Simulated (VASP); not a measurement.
# B3As4 (Cmmm) in VASP: single point with PBE

Aim: the single point of B3As4 with PBE.

Program: VASP 6.6.1. These are calculated values, not measurements. Logs are shortened: lines on timing, memory, paths and dates and some standing lists are left out, and cuts for length are marked.

## Step 1: The cell of the first run

The structure is orthorhombic, space group Cmmm (No. 65). Conventional cell: a = 6.653 Å, b = 8.830 Å, c = 3.315 Å, α = 90.00°, β = 90.00°, γ = 90.00°. B (site symmetry 2/m) has 6 As at 2.21 to 2.35 Å within 2.9 Å. Within 2.9 Å of B (site symmetry mmm) lie 6 As at 2.20 to 2.26 Å. Within 2.9 Å of As (site symmetry 2mm) lie 4 B at 2.21 to 2.26 Å. Within 2.9 Å of As (site symmetry m2m) lie 5 B at 2.20 to 2.35 Å.

The cell was generated, and may not be a known phase.

## Step 2: Single point, PBE

File INCAR:

```
ALGO = Normal
EDIFF = 1E-6
ENCUT = 500
GGA = PE
GGA_COMPAT = F
ISIF = 2
ISMEAR = 0
LASPH = T
LCHARG = F
LREAL = F
LWAVE = F
NBANDS = 24
NELM = 120
PREC = Accurate
SIGMA = 0.2
```

File KPOINTS:

```
k-points
0
Gamma
  3 3 5
```

File POSCAR:

```
B3As4
1.0
    3.3263569263     -4.4148419599      0.0000000000
    3.3263569263      4.4148419599      0.0000000000
    0.0000000000      0.0000000000      3.3154908669
B As
3 4
Direct
    0.5000000000      0.0000000000      0.5000000000
    0.0000000000      0.5000000000      0.5000000000
    0.0000000000      0.0000000000      0.0000000000
    0.7692550411      0.7692550411      0.5000000000
    0.2307449589      0.2307449589      0.5000000000
    0.2491058555      0.7508941445      0.0000000000
    0.7508941445      0.2491058555      0.0000000000
```

Potentials or basis: VASP PAW PBE potentials, release 64 (B, As).

The run is started by

```
cat potpaw_PBE.64/B/POTCAR potpaw_PBE.64/As/POTCAR > POTCAR
mpirun -np 1 vasp_std > vasp.out
```

OUTCAR:

```text
EDIFF = 1E-6
   ENCUT = 500
   GGA = PE
   ISIF = 2
   ISMEAR = 0
   LASPH = T
   LREAL = F
   NELM = 120
   PREC = Accurate

 ion  position               nearest neighbor table
   1  0.500  0.000  0.500-   4 2.21   5 2.21   6 2.35   7 2.35   6 2.35   7 2.35
   2  0.000  0.500  0.500-   4 2.21   5 2.21   6 2.35   7 2.35   6 2.35   7 2.35
   3  0.000  0.000  0.000-   6 2.20   7 2.20   4 2.26   5 2.26   4 2.26   5 2.26
   4  0.769  0.769  0.500-   1 2.21   2 2.21   3 2.26   3 2.26
   5  0.231  0.231  0.500-   1 2.21   2 2.21   3 2.26   3 2.26
   6  0.249  0.751  0.000-   3 2.20   2 2.35   1 2.35   1 2.35   2 2.35
   7  0.751  0.249  0.000-   3 2.20   2 2.35   1 2.35   1 2.35   2 2.35

  LATTYP: Found a base centered orthorhombic cell.
 ALAT       =     6.6527138526
 B/A-ratio  =     1.3272303778
 C/A-ratio  =     0.4983666727

  Lattice vectors:

 A1 = (   3.3263569263,  -4.4148419599,   0.0000000000)
 A2 = (   3.3263569263,   4.4148419599,   0.0000000000)
 A3 = (   0.0000000000,   0.0000000000,   3.3154908669)

Analysis of symmetry for initial positions (statically):
=====================================================================
 Subroutine PRICEL returns:
 Original cell was already a primitive cell.

 Routine SETGRP: Setting up the symmetry group for a
 base centered orthorhombic supercell.

 Subroutine GETGRP returns: Found  8 space group operations
 (whereof  8 operations were pure point group operations)
 out of a pool of  8 trial point group operations.

The static configuration has the point symmetry D_2h.

Analysis of symmetry for dynamics (positions and initial velocities):
=====================================================================
 Subroutine PRICEL returns:
 Original cell was already a primitive cell.

 Routine SETGRP: Setting up the symmetry group for a
 base centered orthorhombic supercell.

 Subroutine GETGRP returns: Found  8 space group operations
 (whereof  8 operations were pure point group operations)
 out of a pool of  8 trial point group operations.

The dynamic configuration has the point symmetry D_2h.

 Subroutine INISYM returns: Found  8 space group operations
 (whereof  8 operations are pure point group operations),
 and found     1 'primitive' translations

[... 89 lines left out ...]
   ENCUT  =  500.0 eV  36.75 Ry    6.06 a.u.  10.08 10.08  6.04*2*pi/ulx,y,z
   NELM   =    120;   NELMIN=  2; NELMDL= -5     # of ELM steps
   EDIFF  = 0.1E-05   stopping-criterion for ELM
   LREAL  =      F    real-space projection
   EDIFFG = 0.1E-04   stopping-criterion for IOM
   NSW    =      0    number of steps for IOM
   IBRION =     -1    ionic relax: 0-MD 1-quasi-New 2-CG
   NFREE  =      0    steps in history (QN), initial steepest desc. (CG)
   ISIF   =      2    stress and relaxation
   ISYM   =      2    0-nonsym 1-usesym 2-fastsym
   POTIM  = 0.5000    time-step for ionic-motion
   TEBEG  =    0.0;   TEEND  =   0.0 temperature during run
   PSTRESS=    0.0 pullay stress
   NELECT =      29.0000    total number of electrons
   NUPDOWN=      -1.0000    fix difference up-down
   EMIN   =  10.00;   EMAX   =-10.00  energy-range for DOS
   EFERMI =   0.00;   METHOD = LEGACY
   ISMEAR =     0;   SIGMA  =   0.20  broadening in eV -4-tet -1-fermi 0-gaus
   EFERMI_NEDOS =   21; number of points for ismear=-14 and -15
   IALGO  =     38    algorithm
   IMIX   =      4    mixing-type and parameters
     AMIX     =   0.40;   BMIX     =  1.00
     AMIX_MAG =   1.60;   BMIX_MAG =  1.00
  volume/ion in A,a.u.               =      13.91        93.88
  Fermi-wavevector in a.u.,A,eV,Ry     =   1.093252  2.065946 16.261678  1.195200
  Thomas-Fermi vector in A             =   2.229534
   LORBIT       =      0    0 simple, 1 ext, 2 COOP (PROOUT), +10 PAW based schemes
   GGA     = PE    functional components
   LHFCALC =     F    Hartree Fock is set to
   AEXX    =    0.0000 exact exchange contribution
   IVDW    =     0    specifies the selected vdW correction
   LEPSILON=     F    determine dielectric tensor
   LRPA    =     F    only Hartree local field effects (RPA)
 non-spin polarized calculation
 Gauss-broadening in eV      SIGMA  =   0.20
  energy-cutoff  :      500.00
  volume of cell :       97.38
 maximum number of plane-waves:      2486
   NGX = 21   NGY = 21   NGZ = 13

 number of electron      28.9999998 magnetization

 Free energy of the ion-electron system (eV)
  ---------------------------------------------------
  ext. energy  EPLUGINS =         0.00000000
  ---------------------------------------------------
  free energy    TOTEN  =       -33.76228012 eV

  energy without entropy =      -33.73043191  energy(sigma->0) =      -33.74635602

 E-fermi :   6.5459     XC(G=0): -10.9668

 val. band max:        6.4483542225   @ k =   0.0000   0.0000   0.2000
 cond. band min:       6.6076198440   @ k =   0.3333   0.0000   0.0000
 fundamental gap:      0.1592656215
 Fermi energy:         6.5458873710

 k-point     1 :       0.0000    0.0000    0.0000
  band No.  band energies     occupation
      1      -9.1203      2.00000
      2      -5.3384      2.00000
      3      -5.2949      2.00000
      4      -3.6586      2.00000
      5      -3.0879      2.00000
      6      -0.9729      2.00000
[... 313 lines left out ...]
     23      11.6780      0.00000
     24      12.9446      0.00000

------------------------ aborting loop because EDIFF is reached ----------------------------------------

  FORCE on cell =-STRESS in cart. coord.  units (eV):
  Direction    XX          YY          ZZ          XY          YZ          ZX
  --------------------------------------------------------------------------------------
  -------------------------------------------------------------------------------------
  Total        0.4643360      0.2699219      0.1785972      0.0000000      0.0000000      0.0000000
  in kB        7.6397837      4.4410623      2.9384848      0.0000000      0.0000000      0.0000000
  external PRESSURE =       5.0064436 kB  Pullay stress =       0.0000000 kB

 VOLUME and BASIS-vectors are now :
 -----------------------------------------------------------------------------
  energy-cutoff  :      500.00
  volume of cell :       97.38
      direct lattice vectors                 reciprocal lattice vectors
     3.326356926 -4.414841960  0.000000000     0.150314597 -0.113254337  0.000000000
     3.326356926  4.414841960  0.000000000     0.150314597  0.113254337  0.000000000
     0.000000000  0.000000000  3.315490867     0.000000000  0.000000000  0.301614464

 POSITION                                       TOTAL-FORCE (eV/Angst)
 -----------------------------------------------------------------------------------
      1.66318     -2.20742      1.65775         0.000000      0.000000      0.000000
      1.66318      2.20742      1.65775         0.000000      0.000000      0.000000
      0.00000      0.00000      0.00000         0.000000      0.000000      0.000000
      5.11763      0.00000      1.65775        -0.015305      0.000000      0.000000
      1.53508      0.00000      1.65775         0.015305      0.000000     -0.000000
      3.32636      2.21532      0.00000         0.000000     -0.030350      0.000000
      3.32636     -2.21532      0.00000         0.000000      0.030350      0.000000
 -----------------------------------------------------------------------------------
    total drift:                               -0.000000     -0.000000     -0.000000

  FREE ENERGIE OF THE ION-ELECTRON SYSTEM (eV)
  ---------------------------------------------------
  free  energy   TOTEN  =       -33.7622801193 eV

  energy  without entropy=      -33.7304319127  energy(sigma->0) =      -33.74635602
```

stdout:

```text
POSCAR found type information on POSCAR B As
 POSCAR found :  2 types and       7 ions
 scaLAPACK will be used
 LDA part: xc-table for (Slater+PW92), standard interpolation
 POSCAR, INCAR and KPOINTS ok, starting setup
 FFT: planning ... GRIDC
 FFT: planning ... GRID_SOFT
 FFT: planning ... GRID
 WAVECAR not read
 entering main loop
```

Wall time 32 s (1 thread of Intel Xeon (Emerald Rapids), shared host); peak memory 0.19 GiB.

What came out:

| Property | Result |
| --- | --- |
| Free energy | -33.7623 eV |
| Pressure | 0.5 GPa |
| Largest force | 0.030 eV/Å |
| Band gap on the k mesh | zero (an odd number of electrons rules out a gap without spin polarisation) |

Forces in eV/Å, atoms in the order of the input:
```
B    0.000  0.000  0.000
B    0.000  0.000  0.000
B    0.000  0.000  0.000
As  -0.015  0.000  0.000
As   0.015  0.000  0.000
As   0.000 -0.030  0.000
As   0.000  0.030  0.000
```

Caveat: the k points lie up to 0.39 Å⁻¹ apart, too coarse for converged energies and pressures of a metal; an odd number of electrons without spin polarisation forces a metal; a magnetic or distorted state may lie lower.

The gap in the log of VASP goes by the Fermi energy; the results here count the filled bands.